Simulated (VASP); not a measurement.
# CdSe (P6_3mc) in VASP: further runs, part 2 of 2

VASP 6.6.1. The steps go on from the part before.

## Step 3: Single point, PBEsol

Contents of INCAR:

```
PREC = Accurate
ENCUT = 400
EDIFF = 1E-6
ISMEAR = -1
SIGMA = 0.05
LREAL = F
LASPH = T
NELM = 120
ALGO = Normal
ISIF = 2
LWAVE = F
LCHARG = T
GGA = PS
LELF = T
LVHAR = T
NBANDS = 26
GGA_COMPAT = F
```

Contents of KPOINTS:

```
Automatic mesh
0
Gamma
  6 6 4
```

Contents of POSCAR:

```
CdSe
1.0
    4.3022249176     -0.0000002887      0.0000000000
   -2.1511122088      3.7258362157      0.0000000000
    0.0000000000      0.0000000000      7.0207680000
Cd Se
2 2
Direct
    0.3333333000      0.6666667000      0.0001280000
    0.6666667000      0.3333333000      0.5001280000
    0.3333333000      0.6666667000      0.3758720000
    0.6666667000      0.3333333000      0.8758720000
```

Potentials or basis: VASP PAW PBE potentials, release 64 (Cd, Se).

Launch:

```console
$ cat potpaw_PBE.64/Cd/POTCAR potpaw_PBE.64/Se/POTCAR > POTCAR
$ mpirun -np 1 vasp_std > vasp.out
```

OUTCAR:

```text
PREC = Accurate
   ENCUT = 400
   EDIFF = 1E-6
   ISMEAR = -1
   LREAL = F
   LASPH = T
   NELM = 120
   ISIF = 2
   GGA = PS

 ion  position               nearest neighbor table
   1  0.333  0.667  0.000-   4 2.63   4 2.63   4 2.63   3 2.64
   2  0.667  0.333  0.500-   3 2.63   3 2.63   3 2.63   4 2.64
   3  0.333  0.667  0.376-   2 2.63   2 2.63   2 2.63   1 2.64
   4  0.667  0.333  0.876-   1 2.63   1 2.63   1 2.63   2 2.64

  LATTYP: Found a hexagonal cell.
 ALAT       =     4.3022249176
 C/A-ratio  =     1.6318923660

  Lattice vectors:

 A1 = (   4.3022249176,  -0.0000002887,   0.0000000000)
 A2 = (  -2.1511122088,   3.7258362157,   0.0000000000)
 A3 = (   0.0000000000,   0.0000000000,   7.0207680000)

Analysis of symmetry for initial positions (statically):
=====================================================================
 Subroutine PRICEL returns:
 Original cell was already a primitive cell.

 Routine SETGRP: Setting up the symmetry group for a
 hexagonal supercell.
[... 165 lines left out ...]
  free energy    TOTEN  =       -12.34336135 eV

  energy without entropy =      -12.34328860  energy(sigma->0) =      -12.34332497

 E-fermi :   1.1133     XC(G=0):  -9.0897

 val. band max:        0.8181976266   @ k =   0.0000   0.0000   0.0000
 cond. band min:       1.3555432532   @ k =   0.0000   0.0000   0.0000
 fundamental gap:      0.5373456266
 Fermi energy:         1.1132652449

 k-point     1 :       0.0000    0.0000    0.0000
  band No.  band energies     occupation
      1     -11.8128      2.00000
      2     -11.4273      2.00000
      3      -7.0883      2.00000
      4      -7.0815      2.00000
      5      -7.0814      2.00000
      6      -7.0127      2.00000
[... 598 lines left out ...]
     25       9.5676      0.00000
     26       9.5739      0.00000

------------------------ aborting loop because EDIFF is reached ----------------------------------------

  FORCE on cell =-STRESS in cart. coord.  units (eV):
  Direction    XX          YY          ZZ          XY          YZ          ZX
  --------------------------------------------------------------------------------------
  -------------------------------------------------------------------------------------
  Total       -0.0200851     -0.0200851     -0.0372663      0.0000000     -0.0000000      0.0000000
  in kB       -0.2859453     -0.2859453     -0.5305495      0.0000000     -0.0000000      0.0000000
  external PRESSURE =      -0.3674800 kB  Pullay stress =       0.0000000 kB

 VOLUME and BASIS-vectors are now :
 -----------------------------------------------------------------------------
  energy-cutoff  :      400.00
  volume of cell :      112.54
      direct lattice vectors                 reciprocal lattice vectors
     4.302224918 -0.000000289  0.000000000     0.232437880  0.134198052  0.000000000
    -2.151112209  3.725836216  0.000000000     0.000000018  0.268396135  0.000000000
     0.000000000  0.000000000  7.020768000     0.000000000  0.000000000  0.142434560

 POSITION                                       TOTAL-FORCE (eV/Angst)
 -----------------------------------------------------------------------------------
     -0.00000      2.48389      0.00090        -0.000000      0.000000      0.002674
      2.15111      1.24195      3.51128         0.000000     -0.000000      0.002674
     -0.00000      2.48389      2.63891        -0.000000     -0.000000     -0.002674
      2.15111      1.24195      6.14929         0.000000     -0.000000     -0.002674
 -----------------------------------------------------------------------------------
    total drift:                               -0.000129      0.000074     -0.000045

  FREE ENERGIE OF THE ION-ELECTRON SYSTEM (eV)
  ---------------------------------------------------
  free  energy   TOTEN  =       -12.3433613499 eV

  energy  without entropy=      -12.3432885965  energy(sigma->0) =      -12.34332497
```

OSZICAR:

```text
N       E                     dE             d eps       ncg     rms          rms(c)
DAV:   1     0.206143423288E+03    0.20614E+03   -0.14871E+04  1100   0.101E+03
DAV:   2    -0.285512892048E+01   -0.20900E+03   -0.20273E+03  1194   0.284E+02
DAV:   3    -0.130351133944E+02   -0.10180E+02   -0.10128E+02  1282   0.638E+01
DAV:   4    -0.131060432591E+02   -0.70930E-01   -0.70878E-01  1202   0.496E+00
DAV:   5    -0.131064686144E+02   -0.42536E-03   -0.42534E-03  1270   0.367E-01    0.848E+00
DAV:   6    -0.123856201381E+02    0.72085E+00   -0.13129E+00  1376   0.120E+01    0.678E+00
DAV:   7    -0.123474947854E+02    0.38125E-01   -0.47469E-01  1156   0.358E+00    0.281E+00
DAV:   8    -0.123437924271E+02    0.37024E-02   -0.52373E-02  1130   0.235E+00    0.355E-01
DAV:   9    -0.123432674449E+02    0.52498E-03   -0.70073E-03  1196   0.989E-01    0.105E-01
DAV:  10    -0.123433079524E+02   -0.40507E-04   -0.68086E-04  1150   0.277E-01    0.610E-02
DAV:  11    -0.123433713359E+02   -0.63384E-04   -0.17743E-04  1168   0.882E-02    0.278E-02
DAV:  12    -0.123433596662E+02    0.11670E-04   -0.46577E-05  1188   0.747E-02    0.937E-03
DAV:  13    -0.123433622989E+02   -0.26327E-05   -0.12147E-05  1136   0.151E-02    0.935E-03
DAV:  14    -0.123433613499E+02    0.94903E-06   -0.22507E-06  1004   0.117E-02
   1 F= -.12343361E+02 E0= -.12343325E+02  d E =-.727534E-04
```

It took 40 s on 1 thread of Intel Xeon (Emerald Rapids), shared host; peak memory 0.2 GiB.

Results:

```yaml
Free_energy: -12.3434 eV
Pressure: 0.0 GPa
Band_gap_on_the_k_mesh: 0.54 eV
```

Forces in eV/Å, atoms in the order of the input:
```
Cd   0.000  0.000  0.003
Cd   0.000  0.000  0.003
Se   0.000  0.000 -0.003
Se   0.000  0.000 -0.003
```

Levels at points of the mesh, in eV from the valence-band top:
```
           k point  band 16  band 17  band 18  band 19  band 20  band 21
(0.00, 0.00, 0.00)    -0.05     0.00     0.00     0.54     2.09     5.78
(0.50, 0.00, 0.00)    -1.89    -1.37    -0.77     3.12     3.22     4.66
(0.00, 0.00, 0.50)    -0.41    -0.41    -0.41     2.27     2.27     5.74
(0.50, 0.00, 0.50)    -1.39    -1.37    -1.37     2.82     2.82     4.75
```

Caveat: semilocal functionals underestimate gaps, and a narrow one can read as zero; the PAW data sets were made with another functional, which shifts forces and pressure a little.
